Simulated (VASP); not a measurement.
# Mg2CdS3 (P-3m1) in VASP: further runs, part 2 of 3

VASP 6.6.1. Earlier steps stand in the parts before.

## (3) Single point, PBE

This run uses another cell than the first one, of 21.47 Å³/atom.

Input file INCAR:

```
SYSTEM = Mg2CdS3
PREC = Accurate
ENCUT = 520
EDIFF = 1E-6
ISMEAR = 0
SIGMA = 0.1
LREAL = .FALSE.
LASPH = .TRUE.
NELM = 100
ALGO = Normal
ISIF = 2
LWAVE = .FALSE.
LCHARG = .FALSE.
GGA = PE
NBANDS = 26
```

Input file KPOINTS:

```
Automatic mesh
0
G
  6 6 2
  0 0 0
```

Input file POSCAR:

```
Mg2CdS3
1.0
    3.9305976400      0.0000000000      0.0000000000
   -1.9652988200      3.4039974100      0.0000000000
    0.0000000000      0.0000000000      9.6279585900
Mg Cd S
2 1 3
Direct
    0.6666666700      0.3333333300      0.8333333300
    0.3333333300      0.6666666700      0.1666666700
    0.0000000000      0.0000000000      0.5000000000
    0.3333333300      0.6666666700      0.6666666700
    0.6666666700      0.3333333300      0.3333333300
    0.0000000000      0.0000000000      0.0000000000
```

Potentials or basis: VASP PAW PBE potentials, release 64 (Mg, Cd, S).

Launch:

```
$ cat potpaw_PBE.64/Mg/POTCAR potpaw_PBE.64/Cd/POTCAR potpaw_PBE.64/S/POTCAR > POTCAR
$ mpirun -np 1 vasp_std > vasp.out
```

OUTCAR:

```text
SYSTEM = Mg2CdS3
   PREC = Accurate
   ENCUT = 520
   EDIFF = 1E-6
   ISMEAR = 0
   LREAL = .FALSE.
   LASPH = .TRUE.
   NELM = 100
   ISIF = 2
   GGA = PE

 ion  position               nearest neighbor table
   1  0.667  0.333  0.833-   4 2.78   4 2.78   6 2.78   4 2.78   6 2.78   6 2.78
   2  0.333  0.667  0.167-   5 2.78   5 2.78   6 2.78   5 2.78   6 2.78   6 2.78
   3  0.000  0.000  0.500-   4 2.78   5 2.78   5 2.78   4 2.78   5 2.78   4 2.78
   4  0.333  0.667  0.667-   1 2.78   1 2.78   3 2.78   1 2.78   3 2.78   3 2.78
   5  0.667  0.333  0.333-   2 2.78   2 2.78   3 2.78   2 2.78   3 2.78   3 2.78
   6  0.000  0.000  0.000-   1 2.78   2 2.78   1 2.78   2 2.78   1 2.78   2 2.78

  LATTYP: Found a hexagonal cell.
 ALAT       =     3.9305976400
 C/A-ratio  =     2.4494897397

  Lattice vectors:

 A1 = (   3.9305976400,   0.0000000000,   0.0000000000)
 A2 = (  -1.9652988200,   3.4039974100,   0.0000000000)
 A3 = (   0.0000000000,   0.0000000000,   9.6279585900)

Analysis of symmetry for initial positions (statically):
=====================================================================
 Subroutine PRICEL returns:
 Original cell was already a primitive cell.

 Routine SETGRP: Setting up the symmetry group for a
 hexagonal supercell.

 Subroutine GETGRP returns: Found 12 space group operations
 (whereof 12 operations were pure point group operations)
 out of a pool of 24 trial point group operations.

The static configuration has the point symmetry D_3d.

Analysis of symmetry for dynamics (positions and initial velocities):
=====================================================================
 Subroutine PRICEL returns:
 Original cell was already a primitive cell.

 Routine SETGRP: Setting up the symmetry group for a
 hexagonal supercell.

 Subroutine GETGRP returns: Found 12 space group operations
 (whereof 12 operations were pure point group operations)
 out of a pool of 24 trial point group operations.

The dynamic configuration has the point symmetry D_3d.

[... 118 lines left out ...]
  Thomas-Fermi vector in A             =   2.185114
   LORBIT       =      0    0 simple, 1 ext, 2 COOP (PROOUT), +10 PAW based schemes
   GGA     = PE    functional components
   LHFCALC =     F    Hartree Fock is set to
   AEXX    =    0.0000 exact exchange contribution
   IVDW    =     0    specifies the selected vdW correction
   LEPSILON=     F    determine dielectric tensor
   LRPA    =     F    only Hartree local field effects (RPA)
 non-spin polarized calculation
 Gauss-broadening in eV      SIGMA  =   0.10
  energy-cutoff  :      520.00
  volume of cell :      128.82
 maximum number of plane-waves:      3516
 NGX is ok and might be reduce to    30

 number of electron      33.9999990 magnetization

 Free energy of the ion-electron system (eV)
  ---------------------------------------------------
  ext. energy  EPLUGINS =         0.00000000
  ---------------------------------------------------
  free energy    TOTEN  =       -22.33279614 eV

  energy without entropy =      -22.33279614  energy(sigma->0) =      -22.33279614

 E-fermi :   2.7129     XC(G=0):  -9.3205

 val. band max:        2.2561245574   @ k =   0.0000   0.0000   0.5000
 cond. band min:       3.7946780302   @ k =   0.5000  -0.0000   0.0000
 fundamental gap:      1.5385534728
 Fermi energy:         2.7128890503

 k-point     1 :       0.0000    0.0000    0.0000
  band No.  band energies     occupation
      1      -9.7225      2.00000
      2      -9.0710      2.00000
      3      -9.0418      2.00000
      4      -5.1331      2.00000
      5      -5.1331      2.00000
      6      -5.0687      2.00000
[... 395 lines left out ...]
     25      10.1379      0.00000
     26      10.1782      0.00000

------------------------ aborting loop because EDIFF is reached ----------------------------------------

  FORCE on cell =-STRESS in cart. coord.  units (eV):
  Direction    XX          YY          ZZ          XY          YZ          ZX
  --------------------------------------------------------------------------------------
  -------------------------------------------------------------------------------------
  Total       -5.5315091     -5.5315091     -5.6542474      0.0000000      0.0000000      0.0000000
  in kB      -68.7974260    -68.7974261    -70.3239678      0.0000000      0.0000000      0.0000000
  external PRESSURE =     -69.3062733 kB  Pullay stress =       0.0000000 kB

 VOLUME and BASIS-vectors are now :
 -----------------------------------------------------------------------------
  energy-cutoff  :      520.00
  volume of cell :      128.82
      direct lattice vectors                 reciprocal lattice vectors
     3.930597640  0.000000000  0.000000000     0.254414237  0.146886128  0.000000000
    -1.965298820  3.403997410  0.000000000     0.000000000  0.293772256  0.000000000
     0.000000000  0.000000000  9.627958590     0.000000000  0.000000000  0.103864178

 POSITION                                       TOTAL-FORCE (eV/Angst)
 -----------------------------------------------------------------------------------
      1.96530      1.13467      8.02330        -0.000000     -0.000000      0.046078
     -0.00000      2.26933      1.60466        -0.000000      0.000000     -0.046078
      0.00000      0.00000      4.81398        -0.000000      0.000000      0.000000
     -0.00000      2.26933      6.41864         0.000000     -0.000000      0.531826
      1.96530      1.13467      3.20932        -0.000000      0.000000     -0.531826
      0.00000      0.00000      0.00000        -0.000000      0.000000      0.000000
 -----------------------------------------------------------------------------------
    total drift:                                0.000000      0.000000      0.000000

  FREE ENERGIE OF THE ION-ELECTRON SYSTEM (eV)
  ---------------------------------------------------
  free  energy   TOTEN  =       -22.3327961449 eV

  energy  without entropy=      -22.3327961449  energy(sigma->0) =      -22.33279614
```

OSZICAR:

```text
N       E                     dE             d eps       ncg     rms          rms(c)
DAV:   1     0.172059935862E+03    0.17206E+03   -0.14453E+04   728   0.112E+03
DAV:   2    -0.105877611950E+02   -0.18265E+03   -0.17048E+03   864   0.234E+02
DAV:   3    -0.238656392766E+02   -0.13278E+02   -0.13193E+02   870   0.611E+01
DAV:   4    -0.240186213358E+02   -0.15298E+00   -0.15275E+00   934   0.720E+00
DAV:   5    -0.240209469516E+02   -0.23256E-02   -0.23249E-02   920   0.904E-01    0.845E+00
DAV:   6    -0.224382500230E+02    0.15827E+01   -0.28583E+00   852   0.125E+01    0.709E+00
DAV:   7    -0.223407583576E+02    0.97492E-01   -0.80564E-01   898   0.435E+00    0.436E+00
DAV:   8    -0.223343893433E+02    0.63690E-02   -0.65967E-02   898   0.216E+00    0.488E-01
DAV:   9    -0.223325942553E+02    0.17951E-02   -0.10447E-02   916   0.967E-01    0.180E-01
DAV:  10    -0.223327217849E+02   -0.12753E-03   -0.12039E-03   888   0.221E-01    0.113E-01
DAV:  11    -0.223328028531E+02   -0.81068E-04   -0.20405E-04   888   0.942E-02    0.813E-02
DAV:  12    -0.223327937929E+02    0.90602E-05   -0.45543E-05   942   0.455E-02    0.356E-02
DAV:  13    -0.223327962690E+02   -0.24761E-05   -0.11906E-05   912   0.162E-02    0.448E-03
DAV:  14    -0.223327961449E+02    0.12409E-06   -0.34210E-07   560   0.397E-03
   1 F= -.22332796E+02 E0= -.22332796E+02  d E =-.142535E-11
```

stdout:

```text
POSCAR found type information on POSCAR MgCdS
 POSCAR found :  3 types and       6 ions
 scaLAPACK will be used
 LDA part: xc-table for (Slater+PW92), standard interpolation
 POSCAR, INCAR and KPOINTS ok, starting setup
 FFT: planning ... GRIDC
 FFT: planning ... GRID_SOFT
 FFT: planning ... GRID
 WAVECAR not read
 entering main loop
```

It took 55 s on 1 thread of Oxide Virtual Turin-like, shared host; peak memory 0.22 GiB.

Results:

```
Free energy            : -22.3328 eV
Pressure               : -6.9 GPa
Largest force          : 0.532 eV/Å
Band gap on the k mesh : 1.54 eV (least direct gap 1.81 eV)
```

Forces on the atoms (eV/Å):
```
Mg   0.000  0.000  0.046
Mg   0.000  0.000 -0.046
Cd   0.000  0.000  0.000
S    0.000  0.000  0.532
S    0.000  0.000 -0.532
S    0.000  0.000  0.000
```

Stress tensor (GPa, compression positive):
```
-6.88  0.00  0.00
 0.00 -6.88  0.00
 0.00  0.00 -7.03
```

Levels at points of the mesh, in eV from the valence-band top:
```csv
k point,band 15,band 16,band 17,band 18,band 19,band 20
"(0.00, 0.00, 0.00)",-0.22,-0.06,-0.06,1.74,3.99,4.06
"(0.50, 0.00, 0.00)",-0.92,-0.86,-0.43,1.54,4.28,4.44
"(0.00, 0.00, 0.50)",-0.37,0.00,0.00,2.91,3.36,4.00
"(0.50, 0.00, 0.50)",-1.17,-0.25,-0.25,2.26,3.03,3.99
```

Caveat: the cell stands under tension. A k mesh can miss the band edges.

(Continued in part 3 of 3.)
